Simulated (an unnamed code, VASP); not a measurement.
# One calculation of In2GeO3, two programs

The input INCAR:

```
ALGO = Fast
EDIFF = 1E-6
ENCUT = 520
GGA = PE
ISIF = 2
ISMEAR = 0
LASPH = True
LCHARG = False
LREAL = False
LWAVE = False
NBANDS = 38
NELM = 100
PREC = Accurate
SIGMA = 0.1
```

The input KPOINTS:

```
k-points
0
Gamma
  8 8 10
```

The input POSCAR:

```
In2GeO3
1.0
    5.3957023437      0.0000000000      0.0000000000
    0.0000000000      5.3957023437      0.0000000000
    0.0000000000      0.0000000000      3.8970741248
In Ge O
2 1 3
Direct
    0.0000000000      0.5000000000      0.5000000000
    0.5000000000      0.0000000000      0.5000000000
    0.5000000000      0.5000000000      0.5000000000
    0.0000000000      0.0000000000      0.6821996372
    0.0000000000      0.0000000000      0.3178003628
    0.5000000000      0.5000000000      0.0000000000
```

Input for the unnamed code:

```yaml
crystal:
  lattice:
    - [5.3957023437, 0.0, 0.0]
    - [0.0, 5.3957023437, 0.0]
    - [0.0, 0.0, 3.8970741248]
  atoms:
    - { symbol: In, position: [0.0, 0.5, 0.5] }
    - { symbol: In, position: [0.5, 0.0, 0.5] }
    - { symbol: Ge, position: [0.5, 0.5, 0.5] }
    - { symbol: O, position: [0.0, 0.0, 0.6821996372] }
    - { symbol: O, position: [0.0, 0.0, 0.3178003628] }
    - { symbol: O, position: [0.5, 0.5, 0.0] }
basis:
  ecutwfc: 420
kpoints:
  mp_grid: { grid: [8, 8, 10] }
  band_path:
    path:
      - [[0.0, 0.0, 0.0], [0.0, 0.5, 0.0], [0.5, 0.5, 0.0], [0.0, 0.0, 0.0], [0.0, 0.0, 0.5], [0.0, 0.5, 0.5], [0.5, 0.5, 0.5], [0.0, 0.0, 0.5]]
      - [[0.0, 0.5, 0.0], [0.0, 0.5, 0.5]]
      - [[0.5, 0.5, 0.0], [0.5, 0.5, 0.5]]
    npoints: 14
hamiltonian:
  xc: pbe
scf:
  occupations: { method: gaussian, width: 0.1 }
  n_extra_bands: 15
output:
  forces: true
  stress: true
  eigenvalues: true
  populations: true
  dos: { projected: true, de: 0.02, nscf_kmesh: { grid: [10, 10, 12] } }
  bader: true
  write_density: true
  write_potential: true
  elf: true
  volumetric_format: npy
```

Alike in both runs: task single point; functional PBE; k mesh 8 × 8 × 10; occupations gaussian, width 0.1 eV; no spin polarisation.

|  | VASP | unnamed code |
| --- | --- | --- |
| version | VASP 6.6.1 | unnamed code |
| potentials or method | VASP PAW PBE potentials, release 64 (In_d, Ge_d, O) | scalar-relativistic, plane waves, PAW |
| plane-wave cutoff (eV) | 520 | 420 |
| valence electrons in the cell | 58 | 58 |

VASP gave:

* gap on the k mesh at the Fermi level (eV): none
* pressure (GPa): 0.1
* traceless stress, the component that is largest in VASP (GPa): 0.47
* rms of the force components (eV/Å): 0.100

Problem. What did the unnamed code give for the same quantities?

Solution. gap on the k mesh at the Fermi level (eV): none; pressure (GPa): 0.0; traceless stress, the component that is largest in VASP (GPa): 0.00; rms of the force components (eV/Å): 0.001.

Atom by atom the forces differ by 0.100 eV/Å (rms over components). A gap of «none» marks a metal or a gap that the smearing closes.

Time and hardware:

|  | unnamed code | VASP |
| --- | --- | --- |
| wall time | 113 s | not given |
| run on | 1 thread | 1 core |
| processor | Arm Neoverse V2 | virtual AMD Turin |
| launch command | `dft run input.yaml --threads 1 --pin off --max-ram 2560MiB --backend cpu --events-out ev --progress --plain --runs-dir out` | `mpirun -np 1 vasp_std > vasp.out` |

Each time is that of a single run on a host shared with other jobs, which can slow it. A run may also have computed things that aren't shown. The unnamed code was a development build.
